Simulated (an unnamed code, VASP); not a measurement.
# BiSbP2: VASP beside the unnamed code

```
Sb Bi P
1.0
     3.14160    0.00000    0.00000
    -1.57080    2.72070    0.00000
     0.00000    0.00000   11.34657
Sb Bi P
1 1 2
Direct
  0.00000 0.00000 0.50000
  0.00000 0.00000 0.00000
  0.00000 0.00000 0.25604
  0.00000 0.00000 0.74396
```

Alike in both runs: functional PBE; k mesh 6 × 6 × 2; occupations gaussian, width 0.1 eV; no spin polarisation.

The unnamed code relaxed the structure, and its values are those at the end. VASP's run is a single point on that final structure, the one shown.

|  | VASP | unnamed code |
| --- | --- | --- |
| version | VASP 6.6.1 | unnamed code |
| potentials or method | VASP PAW PBE potentials, release 64 (Sb, Bi_d, P) | scalar-relativistic, plane waves, PAW |
| plane-wave cutoff (eV) | 520 | 420 |
| valence electrons in the cell | 30 | 40 |

```csv
,VASP,unnamed code,unnamed code less VASP
gap on the k mesh at the Fermi level (eV),none,none,-
pressure (GPa),-0.2,-0.1,+0.04
rms of the force components (eV/Å),0.004,0.005,+0.0014
```

A gap of «none» marks a metal or a gap that the smearing closes. VASP's potentials hold 30 valence electrons a cell and the unnamed code's 40, so a difference there can come from the potentials and not from the codes.

The k mesh is coarse, so the values compare programs but aren't converged. Neither program's run includes spin-orbit coupling.

Run times:

|  | VASP | unnamed code |
| --- | --- | --- |
| wall time | not given | 32 s |
| run on | 1 core | 1 thread |
| processor | Intel Xeon 8259CL | Intel Xeon 6975P-C (Granite Rapids) |
| launch command | `mpirun -np 1 vasp_std > vasp.out` | `dft run input.yaml --threads 1 --pin off --max-ram 2048MiB --backend cpu --events-out ev --progress --plain --runs-dir out` |

Each time is that of a single run on a shared host, so it is rough. The unnamed code's time covers its whole relaxation, of 22 steps. The unnamed code was a development build. These times show the scale of the cost.
